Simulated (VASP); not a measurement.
# TiSi16 (a cell with a defect) in VASP: single point with PBE

Aim: the single point of TiSi16 (a cell with a defect) with PBE.

Program: VASP 6.6.1. These are calculated values, not measurements. Logs are shortened: lines on timing, memory, paths and dates and some standing lists are left out, and cuts for length are marked.

## Step 1: The cell of the first run

The cell holds a defect, 17 atoms: a = 7.679 Å, b = 7.679 Å, c = 7.679 Å, α = 60.00°, β = 60.00°, γ = 60.00°.

## Step 2: Single point, PBE

Input file INCAR:

```
PREC = Accurate
ENCUT = 520
EDIFF = 1E-6
ISMEAR = 0
SIGMA = 0.05
LREAL = Auto
LASPH = True
NELM = 100
ALGO = Normal
ISIF = 2
LWAVE = False
LCHARG = False
GGA = PE
NBANDS = 52
```

Input file KPOINTS:

```
regular mesh
0
Gamma
  2 2 2
```

Input file POSCAR:

```
TiSi16
1.0
    0.0000000000      5.4300000000      5.4300000000
    5.4300000000      0.0000000000      5.4300000000
    5.4300000000      5.4300000000      0.0000000000
Si Ti
16 1
Direct
    0.0006237977     -0.0017989422      0.0004287289
    0.1206900411      0.1198726323      0.1215009464
   -0.0035434214     -0.0041488994      0.5038541418
    0.1209026509      0.1200794833      0.6377695045
   -0.0035642177      0.5019971328     -0.0024905027
    0.1209192139      0.6356570806      0.1219418089
   -0.0035165281      0.5022177400      0.5042995303
    0.1291072212      0.6226451062      0.6243416955
    0.5032954698     -0.0042904146     -0.0025981831
    0.6377562821      0.1196489098      0.1215333689
    0.5035210842     -0.0042504516      0.5038420198
    0.6233192257      0.1287323456      0.6242007317
    0.5036326897      0.5018319003     -0.0024500126
    0.6233760293      0.6225331951      0.1302292257
    0.4996583611      0.4993751019      0.5008109078
    0.6234414863      0.6225826106      0.6243691472
    0.2502463142      0.2486455692      0.2505880410
```

Potentials or basis: VASP PAW PBE potentials, release 64 (Si, Ti_sv).

Run with:

```console
cat potpaw_PBE.64/Si/POTCAR potpaw_PBE.64/Ti_sv/POTCAR > POTCAR
mpirun -np 1 vasp_std > vasp.out
```

OUTCAR:

```text
PREC = Accurate
   ENCUT = 520
   EDIFF = 1E-6
   ISMEAR = 0
   LREAL = Auto
   LASPH = True
   NELM = 100
   ISIF = 2
   GGA = PE

 ion  position               nearest neighbor table
   1  0.001  0.998  0.000-   6 2.27   4 2.27   2 2.27  10 2.28
   2  0.121  0.120  0.122-   1 2.27   5 2.40   3 2.40   9 2.40  17 2.43
   3  0.996  0.996  0.504-  12 2.34   8 2.34   2 2.40   4 2.40  17 2.75
   4  0.121  0.120  0.638-   1 2.27   7 2.40   3 2.40  11 2.40  17 2.43
   5  0.996  0.502  0.998-  14 2.34   8 2.34   2 2.40   6 2.40  17 2.75
   6  0.121  0.636  0.122-   1 2.27   7 2.40   5 2.40  13 2.40  17 2.43
   7  0.996  0.502  0.504-  16 2.34   8 2.34   4 2.40   6 2.40  17 2.75
   8  0.129  0.623  0.624-  15 2.32   7 2.34   5 2.34   3 2.34
   9  0.503  0.996  0.997-  14 2.34  12 2.34  10 2.40   2 2.40  17 2.75
  10  0.638  0.120  0.122-   1 2.28  13 2.40  11 2.40   9 2.40  17 2.43
  11  0.504  0.996  0.504-  12 2.34  16 2.34  10 2.40   4 2.40  17 2.75
  12  0.623  0.129  0.624-  15 2.32   3 2.34  11 2.34   9 2.34
  13  0.504  0.502  0.998-  14 2.34  16 2.34  10 2.40   6 2.40  17 2.75
  14  0.623  0.623  0.130-  15 2.32   5 2.34  13 2.34   9 2.34
  15  0.500  0.499  0.501-  16 2.32   8 2.32  14 2.32  12 2.32
  16  0.623  0.623  0.624-  15 2.32   7 2.34  11 2.34  13 2.34
  17  0.250  0.249  0.251-   6 2.43   4 2.43   2 2.43  10 2.43   9 2.75  11 2.75  13 2.75   3 2.75
                             5 2.75   7 2.75

  LATTYP: Found a face centered cubic cell.
 ALAT       =    10.8600000000

  Lattice vectors:

 A1 = (   0.0000000000,   5.4300000000,   5.4300000000)
 A2 = (   5.4300000000,   0.0000000000,   5.4300000000)
 A3 = (   5.4300000000,   5.4300000000,   0.0000000000)

Analysis of symmetry for initial positions (statically):
=====================================================================
 Subroutine PRICEL returns:
 Original cell was already a primitive cell.

 Routine SETGRP: Setting up the symmetry group for a
 face centered cubic supercell.

 Subroutine GETGRP returns: Found  1 space group operations
 (whereof  1 operations were pure point group operations)
 out of a pool of 48 trial point group operations.

The static configuration has the point symmetry C_1 .

Analysis of symmetry for dynamics (positions and initial velocities):
=====================================================================
 Subroutine PRICEL returns:
 Original cell was already a primitive cell.

 Routine SETGRP: Setting up the symmetry group for a
 face centered cubic supercell.

 Subroutine GETGRP returns: Found  1 space group operations
 (whereof  1 operations were pure point group operations)
 out of a pool of 48 trial point group operations.

The dynamic configuration has the point symmetry C_1 .

 Subroutine INISYM returns: Found  1 space group operations
 (whereof  1 operations are pure point group operations),
 and found     1 'primitive' translations

----------------------------------------------------------------------------------------

                                     Primitive cell

  volume of cell :     320.2060

  direct lattice vectors                    reciprocal lattice vectors
     0.000000000  5.430000000  5.430000000    -0.092081031  0.092081031  0.092081031
     5.430000000  0.000000000  5.430000000     0.092081031 -0.092081031  0.092081031
     5.430000000  5.430000000  0.000000000     0.092081031  0.092081031 -0.092081031

  length of vectors
     7.679179644  7.679179644  7.679179644     0.159489025  0.159489025  0.159489025

  position of ions in fractional coordinates (direct lattice)
     0.000623798  0.998201058  0.000428729
     0.120690041  0.119872632  0.121500946
     0.996456579  0.995851101  0.503854142
     0.120902651  0.120079483  0.637769504
     0.996435782  0.501997133  0.997509497
     0.120919214  0.635657081  0.121941809
[... 9 lines left out ...]
     0.623441486  0.622582611  0.624369147
     0.250246314  0.248645569  0.250588041

  ion indices of the primitive-cell ions
   primitive index   ion index
                 1           1
                 2           2
                 3           3
                 4           4
                 5           5
                 6           6
[... 9 lines left out ...]
                16          16
                17          17

----------------------------------------------------------------------------------------

 KPOINTS: regular mesh

Automatic generation of k-mesh.
 Grid dimensions read from file:
 generate k-points for:    2    2    2

 Generating k-lattice:

  Cartesian coordinates                     Fractional coordinates (reciprocal lattice)
    -0.046040516  0.046040516  0.046040516     0.500000000  0.000000000  0.000000000
     0.046040516 -0.046040516  0.046040516     0.000000000  0.500000000  0.000000000
     0.046040516  0.046040516 -0.046040516     0.000000000  0.000000000  0.500000000

  Length of vectors
     0.079744512  0.079744512  0.079744512

  Shift w.r.t. Gamma in fractional coordinates (k-lattice)
     0.000000000  0.000000000  0.000000000

 Subroutine IBZKPT returns following result:
 ===========================================

 Found      8 irreducible k-points:

 Following reciprocal coordinates:
            Coordinates               Weight
  0.000000  0.000000  0.000000      1.000000
  0.500000  0.000000  0.000000      1.000000
  0.000000  0.500000  0.000000      1.000000
  0.000000  0.000000  0.500000      1.000000
  0.500000  0.500000  0.500000      1.000000
  0.500000  0.500000  0.000000      1.000000
  0.000000  0.500000  0.500000      1.000000
  0.500000  0.000000  0.500000      1.000000
   k-points           NKPTS =      8   k-points in BZ     NKDIM =      8   number of bands    NBANDS=     52
   number of dos      NEDOS =    301   number of ions     NIONS =     17
   total plane-waves  NPLWV = 216000
   dimension x,y,z NGX =    60 NGY =   60 NGZ =   60
   dimension x,y,z NGXF=   120 NGYF=  120 NGZF=  120
   ions per type =              16   1
   NGX,Y,Z   is equivalent  to a cutoff of  12.99, 12.99, 12.99 a.u.
   NGXF,Y,Z  is equivalent  to a cutoff of  25.98, 25.98, 25.98 a.u.
 SYSTEM =  unknown system
   PREC   = accura    normal or accurate (medium, high low for compatibility)
   ISTART =      0    job   : 0-new  1-cont  2-samecut
   ICHARG =      2    charge: 1-file 2-atom 10-const
   ISPIN  =      1    spin polarized calculation?
   LNONCOLLINEAR =      F non collinear calculations
   LSORBIT =      F    spin-orbit coupling
   LASPH  =      T    aspherical Exc in radial PAW
   ENCUT  =  520.0 eV  38.22 Ry    6.18 a.u.  14.28 14.28 14.28*2*pi/ulx,y,z
   NELM   =    100;   NELMIN=  2; NELMDL= -5     # of ELM steps
   EDIFF  = 0.1E-05   stopping-criterion for ELM
   LREAL  =      T    real-space projection
   EDIFFG = 0.1E-04   stopping-criterion for IOM
   NSW    =      0    number of steps for IOM
   IBRION =     -1    ionic relax: 0-MD 1-quasi-New 2-CG
   NFREE  =      0    steps in history (QN), initial steepest desc. (CG)
   ISIF   =      2    stress and relaxation
   ISYM   =      2    0-nonsym 1-usesym 2-fastsym
   POTIM  = 0.5000    time-step for ionic-motion
   TEBEG  =    0.0;   TEEND  =   0.0 temperature during run
   PSTRESS=    0.0 pullay stress
   NELECT =      76.0000    total number of electrons
   NUPDOWN=      -1.0000    fix difference up-down
   EMIN   =  10.00;   EMAX   =-10.00  energy-range for DOS
   EFERMI =   0.00;   METHOD = LEGACY
   ISMEAR =     0;   SIGMA  =   0.05  broadening in eV -4-tet -1-fermi 0-gaus
   EFERMI_NEDOS =   21; number of points for ismear=-14 and -15
   IALGO  =     38    algorithm
   IMIX   =      4    mixing-type and parameters
     AMIX     =   0.40;   BMIX     =  1.00
     AMIX_MAG =   1.60;   BMIX_MAG =  1.00
  volume/ion in A,a.u.               =      18.84       127.11
  Fermi-wavevector in a.u.,A,eV,Ry     =   1.013607  1.915439 13.978610  1.027399
  Thomas-Fermi vector in A             =   2.146786
   LORBIT       =      0    0 simple, 1 ext, 2 COOP (PROOUT), +10 PAW based schemes
   GGA     = PE    functional components
   LHFCALC =     F    Hartree Fock is set to
   AEXX    =    0.0000 exact exchange contribution
   IVDW    =     0    specifies the selected vdW correction
   LEPSILON=     F    determine dielectric tensor
   LRPA    =     F    only Hartree local field effects (RPA)
 non-spin polarized calculation
 Gauss-broadening in eV      SIGMA  =   0.05
  energy-cutoff  :      520.00
  volume of cell :      320.21
 maximum number of plane-waves:      8646
 NGX is ok and might be reduce to    60

 number of electron      75.9999998 magnetization

 Free energy of the ion-electron system (eV)
  ---------------------------------------------------
  ext. energy  EPLUGINS =         0.00000000
  ---------------------------------------------------
  free energy    TOTEN  =       -92.21310377 eV

  energy without entropy =      -92.18822103  energy(sigma->0) =      -92.20066240

 E-fermi :   6.9304     XC(G=0):  -9.7515

 val. band max:        6.8938652599   @ k =   0.5000   0.5000   0.0000
 cond. band min:       6.9581164025   @ k =   0.0000   0.0000   0.5000
 fundamental gap:      0.0642511426
 Fermi energy:         6.9304372588

 k-point     1 :       0.0000    0.0000    0.0000
  band No.  band energies     occupation
      1     -49.8784      2.00000
      2     -26.2538      2.00000
      3     -26.2511      2.00000
      4     -26.2482      2.00000
      5      -5.7207      2.00000
      6      -3.5131      2.00000
[... 42 lines left out ...]
     49       8.1738      0.00000
     50       8.4831      0.00000

 k-point     2 :       0.5000    0.0000    0.0000
  band No.  band energies     occupation
      1     -49.8784      2.00000
      2     -26.2538      2.00000
      3     -26.2512      2.00000
      4     -26.2482      2.00000
      5      -5.0129      2.00000
      6      -4.8016      2.00000
[... 42 lines left out ...]
     49       9.2738      0.00000
     50       9.8904      0.00000

 k-point     3 :       0.0000    0.5000    0.0000
  band No.  band energies     occupation
      1     -49.8784      2.00000
      2     -26.2538      2.00000
      3     -26.2512      2.00000
      4     -26.2482      2.00000
      5      -5.0120      2.00000
      6      -4.8024      2.00000
[... 42 lines left out ...]
     49       9.2775      0.00000
     50       9.8887      0.00000

 k-point     4 :       0.0000    0.0000    0.5000
  band No.  band energies     occupation
      1     -49.8784      2.00000
      2     -26.2538      2.00000
      3     -26.2512      2.00000
      4     -26.2482      2.00000
      5      -5.0124      2.00000
      6      -4.8021      2.00000
[... 42 lines left out ...]
     49       9.2768      0.00000
     50       9.8887      0.00000

 k-point     5 :       0.5000    0.5000    0.5000
  band No.  band energies     occupation
      1     -49.8784      2.00000
      2     -26.2538      2.00000
      3     -26.2512      2.00000
      4     -26.2482      2.00000
      5      -5.0128      2.00000
      6      -4.8017      2.00000
[... 42 lines left out ...]
     49       9.2750      0.00000
     50       9.8893      0.00000

 k-point     6 :       0.5000    0.5000    0.0000
  band No.  band energies     occupation
      1     -49.8784      2.00000
      2     -26.2538      2.00000
      3     -26.2511      2.00000
      4     -26.2482      2.00000
      5      -4.6909      2.00000
      6      -4.6032      2.00000
[... 42 lines left out ...]
     49       9.8744      0.00000
     50      10.5395      0.00000

 k-point     7 :       0.0000    0.5000    0.5000
  band No.  band energies     occupation
      1     -49.8784      2.00000
      2     -26.2538      2.00000
      3     -26.2511      2.00000
      4     -26.2482      2.00000
      5      -4.6914      2.00000
      6      -4.6026      2.00000
[... 42 lines left out ...]
     49       9.8744      0.00000
     50      10.5387      0.00000

 k-point     8 :       0.5000    0.0000    0.5000
  band No.  band energies     occupation
      1     -49.8784      2.00000
      2     -26.2538      2.00000
      3     -26.2511      2.00000
      4     -26.2482      2.00000
      5      -4.6913      2.00000
      6      -4.6026      2.00000
[... 42 lines left out ...]
     49       9.8743      0.00000
     50      10.5387      0.00000
 [bands above 50 left out]

------------------------ aborting loop because EDIFF is reached ----------------------------------------

  FORCE on cell =-STRESS in cart. coord.  units (eV):
  Direction    XX          YY          ZZ          XY          YZ          ZX
  --------------------------------------------------------------------------------------
  -------------------------------------------------------------------------------------
  Total        8.0186499      8.0163275      8.0397045     -0.0054472      0.0136216     -0.0029553
  in kB       40.1219792     40.1103588     40.2273279     -0.0272553      0.0681570     -0.0147871
  external PRESSURE =      40.1532219 kB  Pullay stress =       0.0000000 kB

 VOLUME and BASIS-vectors are now :
 -----------------------------------------------------------------------------
  energy-cutoff  :      520.00
  volume of cell :      320.21
      direct lattice vectors                 reciprocal lattice vectors
     0.000000000  5.430000000  5.430000000    -0.092081031  0.092081031  0.092081031
     5.430000000  0.000000000  5.430000000     0.092081031 -0.092081031  0.092081031
     5.430000000  5.430000000  0.000000000     0.092081031  0.092081031 -0.092081031

 POSITION                                       TOTAL-FORCE (eV/Angst)
 -----------------------------------------------------------------------------------
      5.42256      0.00572      5.42362         0.003228     -0.001191      0.001021
      1.31066      1.31510      1.30626        -0.006045     -0.004318     -0.008793
      8.14340      8.14669     10.81823         0.000723     -0.000076      0.002174
      4.11512      4.11959      1.30853         0.003155      0.005111     -0.007480
      8.14232     10.82712      8.13649        -0.000967      0.002490      0.003595
      4.11376      1.31874      4.10821         0.001566     -0.002533      0.003679
[... 9 lines left out ...]
      6.77095      6.77561      6.76591         0.000139     -0.002850     -0.002758
      2.71084      2.71953      2.70898        -0.002107      0.001133     -0.003297
 -----------------------------------------------------------------------------------
    total drift:                               -0.006017      0.004610     -0.003645

  FREE ENERGIE OF THE ION-ELECTRON SYSTEM (eV)
  ---------------------------------------------------
  free  energy   TOTEN  =       -92.2131037722 eV

  energy  without entropy=      -92.1882210267  energy(sigma->0) =      -92.20066240
```

It took 3.2 min on 1 thread of Intel Xeon (Emerald Rapids), shared host; peak memory 0.5 GiB.

Results:

- Free energy: -92.2131 eV
- Pressure: 4.0 GPa
- Largest force: 0.012 eV/Å
- Band gap on the k mesh: zero (bands 38 and 39 overlap by 0.43 eV)

Forces in eV/Å, atoms in the order of the input:
```
Si   0.003 -0.001  0.001
Si  -0.006 -0.004 -0.009
Si   0.001  0.000  0.002
Si   0.003  0.005 -0.007
Si  -0.001  0.002  0.004
Si   0.002 -0.003  0.004
Si  -0.003  0.000  0.003
Si   0.000  0.002  0.002
Si   0.004 -0.002  0.003
Si  -0.006  0.006  0.005
Si   0.001 -0.003  0.002
Si   0.003 -0.002  0.003
Si   0.001 -0.002 -0.001
Si   0.004  0.002 -0.003
Si  -0.003  0.001 -0.002
Si   0.000 -0.003 -0.003
Ti  -0.002  0.001 -0.003
```

Caveat: the k points lie up to 0.50 Å⁻¹ apart.

The gap in the log of VASP goes by the Fermi energy; the results here count the filled bands.